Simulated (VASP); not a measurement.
# TiAl3 (I4mm) in VASP: a series of runs, part 2 of 2

VASP 6.6.1. The steps go on from the part before.

## (3) Single point, PBE (atom 2 (Al) moved +0.150 Å along Cartesian [0 0 1])

Contents of INCAR:

```
  PREC = Accurate
  ENCUT = 520
  EDIFF = 1E-6
  ISMEAR = 0
  SIGMA = 0.15
  LREAL = False
  LASPH = True
  NELM = 60
  ALGO = Fast
  ISIF = 2
  LWAVE = False
  LCHARG = False
  GGA = PE
  NBANDS = 18
```

Contents of KPOINTS:

```
regular mesh
0
Gamma
  18 18 18
```

Contents of POSCAR:

```
TiAl3
1.0
   -1.9226734292      1.9226734292      4.3114047966
    1.9226734292     -1.9226734292      4.3114047966
    1.9226734292      1.9226734292     -4.3114047966
Ti Al
1 3
Direct
    0.0000000000      0.0000000000      0.0000000000
    0.5173957222      0.5173957222      0.0000000000
    0.7500000000      0.2500000000      0.5000000000
    0.2500000000      0.7500000000      0.5000000000
```

Potentials or basis: VASP PAW PBE potentials, release 64 (Ti_sv, Al).

Command:

```console
$ cat potpaw_PBE.64/Ti_sv/POTCAR potpaw_PBE.64/Al/POTCAR > POTCAR
$ mpirun -np 1 vasp_std > vasp.out
```

OUTCAR:

```text
PREC = Accurate
   ENCUT = 520
   EDIFF = 1E-6
   ISMEAR = 0
   LREAL = False
   LASPH = True
   NELM = 60
   ISIF = 2
   GGA = PE

 ion  position               nearest neighbor table
   1  0.000  0.000  0.000-   2 2.72   2 2.72   2 2.72   2 2.72   4 2.89   3 2.89   4 2.89   3 2.89
                             3 2.89   4 2.89   3 2.89   4 2.89
   2  0.517  0.517  0.000-   1 2.72   1 2.72   1 2.72   1 2.72   4 2.78   3 2.78   4 2.78   3 2.78
                             4 3.00   3 3.00   3 3.00   4 3.00
   3  0.750  0.250  0.500-   4 2.72   4 2.72   4 2.72   4 2.72   2 2.78   2 2.78   1 2.89   1 2.89
                             1 2.89   1 2.89   2 3.00   2 3.00
   4  0.250  0.750  0.500-   3 2.72   3 2.72   3 2.72   3 2.72   2 2.78   2 2.78   1 2.89   1 2.89
                             1 2.89   1 2.89   2 3.00   2 3.00

  LATTYP: Found a body centered tetragonal cell.
 ALAT       =     3.8453468584
 C/A-ratio  =     2.2424009877

  Lattice vectors:

 A1 = (  -1.9226734292,   1.9226734292,   4.3114047966)
 A2 = (   1.9226734292,  -1.9226734292,   4.3114047966)
 A3 = (   1.9226734292,   1.9226734292,  -4.3114047966)

Analysis of symmetry for initial positions (statically):
=====================================================================
 Subroutine PRICEL returns:
 Original cell was already a primitive cell.

 Routine SETGRP: Setting up the symmetry group for a
 body centered tetragonal supercell.

 Subroutine GETGRP returns: Found  8 space group operations
 (whereof  8 operations were pure point group operations)
 out of a pool of 16 trial point group operations.

The static configuration has the point symmetry C_4v.

Analysis of symmetry for dynamics (positions and initial velocities):
=====================================================================
 Subroutine PRICEL returns:
[... 132 lines left out ...]
     AMIX     =   0.40;   BMIX     =  1.00
     AMIX_MAG =   1.60;   BMIX_MAG =  1.00
  volume/ion in A,a.u.               =      15.94       107.55
  Fermi-wavevector in a.u.,A,eV,Ry     =   1.130623  2.136568 17.392455  1.278309
  Thomas-Fermi vector in A             =   2.267320
   LORBIT       =      0    0 simple, 1 ext, 2 COOP (PROOUT), +10 PAW based schemes
   GGA     = PE    functional components
   LHFCALC =     F    Hartree Fock is set to
   AEXX    =    0.0000 exact exchange contribution
   IVDW    =     0    specifies the selected vdW correction
   LEPSILON=     F    determine dielectric tensor
   LRPA    =     F    only Hartree local field effects (RPA)
 non-spin polarized calculation
 RMM-DIIS sequential band-by-band and
 Gauss-broadening in eV      SIGMA  =   0.15
  energy-cutoff  :      520.00
  volume of cell :       63.75
 maximum number of plane-waves:      1752
 NGX is ok and might be reduce to    40

 number of electron      21.0000000 magnetization

 Free energy of the ion-electron system (eV)
  ---------------------------------------------------
  ext. energy  EPLUGINS =         0.00000000
  ---------------------------------------------------
  free energy    TOTEN  =       -20.62708127 eV

  energy without entropy =      -20.60726356  energy(sigma->0) =      -20.61717242

 E-fermi :   8.1696     XC(G=0): -10.7151

 val. band max:        8.1680463750   @ k =   0.3333   0.0000  -0.0000
 cond. band min:       8.1697716747   @ k =  -0.2222   0.2222   0.2222
 fundamental gap:      0.0017252997
 Fermi energy:         8.1696438597

 k-point     1 :       0.0000    0.0000    0.0000
  band No.  band energies     occupation
      1     -48.3406      2.00000
      2     -24.6515      2.00000
      3     -24.6515      2.00000
      4     -24.5752      2.00000
      5      -1.8777      2.00000
      6       5.3134      2.00000
[... 481 lines left out ...]
      5      -1.2874      2.00000
      6       4.3561      2.00000
[... 10 lines left out ...]
     17      12.3470      0.00000
     18      13.5283      0.00000

 [... further k-points ...]

------------------------ aborting loop because EDIFF is reached ----------------------------------------

  FORCE on cell =-STRESS in cart. coord.  units (eV):
  Direction    XX          YY          ZZ          XY          YZ          ZX
  --------------------------------------------------------------------------------------
  -------------------------------------------------------------------------------------
  Total        0.1183468      0.1183468      0.1301834      0.0000000      0.0000000      0.0000000
  in kB        2.9742484      2.9742484      3.2717227      0.0000000      0.0000000      0.0000000
  external PRESSURE =       3.0734065 kB  Pullay stress =       0.0000000 kB

 VOLUME and BASIS-vectors are now :
 -----------------------------------------------------------------------------
  energy-cutoff  :      520.00
  volume of cell :       63.75
      direct lattice vectors                 reciprocal lattice vectors
    -1.922673429  1.922673429  4.311404797     0.000000000  0.260054564  0.115971481
     1.922673429 -1.922673429  4.311404797     0.260054564  0.000000000  0.115971481
     1.922673429  1.922673429 -4.311404797     0.260054564  0.260054564  0.000000000

 POSITION                                       TOTAL-FORCE (eV/Angst)
 -----------------------------------------------------------------------------------
      0.00000      0.00000      0.00000         0.000000      0.000000     -0.035237
      0.00000      0.00000      4.46140        -0.000000     -0.000000     -0.592657
     -0.00000      1.92267      2.15570        -0.000000      0.000000      0.313947
      1.92267     -0.00000      2.15570         0.000000     -0.000000      0.313947
 -----------------------------------------------------------------------------------
    total drift:                                0.000000      0.000000     -0.000177

  FREE ENERGIE OF THE ION-ELECTRON SYSTEM (eV)
  ---------------------------------------------------
  free  energy   TOTEN  =       -20.6270812748 eV

  energy  without entropy=      -20.6072635650  energy(sigma->0) =      -20.61717242
```

stdout:

```text
POSCAR found type information on POSCAR TiAl
 POSCAR found :  2 types and       4 ions
 scaLAPACK will be used
 LDA part: xc-table for (Slater+PW92), standard interpolation
 POSCAR, INCAR and KPOINTS ok, starting setup
 FFT: planning ... GRIDC
 FFT: planning ... GRID_SOFT
 FFT: planning ... GRID
 WAVECAR not read
 entering main loop
WARNING in EDDRMM: call to ZHEGV failed, returncode =   6  3     10
WARNING in EDDRMM: call to ZHEGV failed, returncode =   6  3     12
WARNING in EDDRMM: call to ZHEGV failed, returncode =   8  4     14
WARNING in EDDRMM: call to ZHEGV failed, returncode =   6  3      6
WARNING in EDDRMM: call to ZHEGV failed, returncode =   6  3      7
WARNING in EDDRMM: call to ZHEGV failed, returncode =   6  3     15
WARNING in EDDRMM: call to ZHEGV failed, returncode =   6  3      5
WARNING in EDDRMM: call to ZHEGV failed, returncode =   8  4      6
WARNING in EDDRMM: call to ZHEGV failed, returncode =   6  3     15
WARNING in EDDRMM: call to ZHEGV failed, returncode =   8  4      5
```

It took 13 min on 1 thread of Intel Xeon 6975P-C (Granite Rapids), shared host; peak memory 0.65 GiB.

What came out:

| Quantity | Value |
| --- | --- |
| Free energy | -20.6271 eV |
| Pressure | 0.3 GPa |
| Largest force | 0.593 eV/Å |
| Band gap on the k mesh | zero (an odd number of electrons rules out a gap without spin polarisation) |

Forces in eV/Å, atoms in the order of the input:
```
Ti   0.000  0.000 -0.035
Al   0.000  0.000 -0.593
Al   0.000  0.000  0.314
Al   0.000  0.000  0.314
```

Levels at points of the mesh, in eV from the Fermi level:
```
           k point  band 7  band 8  band 9  band 10  band 11  band 12  band 13  band 14  band 15  band 16
(0.00, 0.00, 0.00)   -2.60   -1.37   -1.25    -1.25     0.83     1.75     1.75     2.19     2.33     3.70
(0.50, 0.00, 0.00)   -3.55   -2.96   -1.05    -0.25     0.49     1.78     2.03     2.61     3.17     4.38
(0.50, 0.50, 0.00)   -4.41   -3.72   -2.65    -2.20    -0.97     1.74     1.91     2.63     2.86     3.10
(0.50, 0.50, 0.50)   -1.97   -0.97   -0.97    -0.24     0.71     0.71     0.94     3.02     4.58     6.02
```

Caveat: the cell differs from its parent crystal (atom 2 (Al) moved +0.150 Å along Cartesian [0 0 1]).
